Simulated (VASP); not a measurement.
Runs of VASP 6.6.1 on WC. The structure is that of space group P-6m2 (No. 187), or close to it. The cells are those of the table. 

| task | level | potentials or basis | cell | cutoff (eV) | gap on the mesh (eV) | pressure (GPa) |
| --- | --- | --- | --- | --- | --- | --- |
| single point | revPBE+D3(BJ) | VASP PAW PBE potentials, release 64 (W_sv, C) | a = 2.883, b = 2.883, c = 2.816 Å, angles 90.0, 90.0, 120.0°, 2 atoms | 600 | none | (a) |
| single point | revPBE+D4 | VASP PAW PBE potentials, release 64 (W_sv, C) | a = 2.877, b = 2.877, c = 2.811 Å, angles 90.0, 90.0, 120.0°, 2 atoms | 600 | none | 9.6 |
| relaxation of shape and atoms at fixed volume | PBEsol | VASP PAW PBE potentials, release 64 (W_sv, C) | relaxed from a = 2.897, b = 2.897, c = 2.822 Å, angles 90.0, 90.0, 120.0°, 2 atoms | 600 | none | 2.4 |
| single point | PBE | VASP PAW PBE potentials, release 64 (W_sv, C) | a = 2.901, b = 2.901, c = 2.828 Å, angles 90.0, 90.0, 120.0°, 2 atoms | 600 | none | 9.5 |
| relaxation of shape and atoms at fixed volume | revPBE+D4 | VASP PAW PBE potentials, release 64 (W_sv, C) | relaxed from a = 2.857, b = 2.857, c = 2.792 Å, angles 90.0, 90.0, 120.0°, 2 atoms | 600 | none | 19.1 |
| single point | RPBE | VASP PAW PBE potentials, release 64 (W_sv, C) | a = 2.988, b = 2.988, c = 2.895 Å, angles 90.0, 90.0, 120.0°, 2 atoms | 600 | none | -15.9 |
| relaxation of shape and atoms at fixed volume | RPBE | VASP PAW PBE potentials, release 64 (W_sv, C) | relaxed from a = 2.954, b = 2.954, c = 2.874 Å, angles 90.0, 90.0, 120.0°, 2 atoms | 600 | none | -6.3 |
| relaxation of shape and atoms at fixed volume | revPBE+D3(BJ) | VASP PAW PBE potentials, release 64 (W_sv, C) | relaxed from a = 2.933, b = 2.933, c = 2.859 Å, angles 90.0, 90.0, 120.0°, 2 atoms | 600 | none | -13.7 |
| relaxation of shape and atoms at fixed volume | PBEsol | VASP PAW PBE potentials, release 64 (W_sv, C) | relaxed from a = 2.900, b = 2.900, c = 2.826 Å, angles 90.0, 90.0, 120.0°, 2 atoms | 600 | none | 1.2 |
| single point | RPBE | VASP PAW PBE potentials, release 64 (W_sv, C) | a = 2.976, b = 2.976, c = 2.887 Å, angles 90.0, 90.0, 120.0°, 2 atoms | 600 | none | (b) |
| single point | LDA | VASP PAW LDA potentials, release 64 (W_sv, C_h) | a = 2.926, b = 2.926, c = 2.840 Å, angles 90.0, 90.0, 120.0°, 2 atoms | 1300 | none | -12.9 |
| single point | LDA | VASP PAW LDA potentials, release 64 (W_sv, C) | a = 2.853, b = 2.853, c = 2.786 Å, angles 90.0, 90.0, 120.0°, 2 atoms | 600 | none | 16.8 |

Alike in all rows: no spin polarisation; k mesh 10 × 10 × 8; smearing gaussian 0.05 eV.

Estimate the missing entries.

(a) 5.4; (b) -12.7.

Caveats: spin-orbit coupling is left out, which moves the levels of the heavy elements; the PAW data sets were made with another functional, which shifts forces and pressure a little (at least some runs); the cell stands under pressure (at least some runs); the cell stands under tension (at least some runs).

A k mesh can miss the band edges, and the runs leave out spin-orbit coupling on W.

A gap of «none» marks levels without a gap at the run's occupations.

Cost: 12 timed runs behind this (inputs of 2 atoms) needed 11 to 76 s of wall time each (median 23 s), on one MPI rank of various AMD EPYC and Intel Xeon processors. For example: PBE single point, 11 s; PBEsol cell relaxation (2 runs), 13 to 24 s each; RPBE cell relaxation, 19 s; revPBE+D4 cell relaxation, 26 s; RPBE single point (2 runs), 15 to 36 s each; LDA single point (2 runs), 21 to 76 s each. Launch command: `mpirun -np 1 vasp_std > vasp.out`. This isn't a like-for-like benchmark. The hosts were shared with other jobs, which can slow a run.
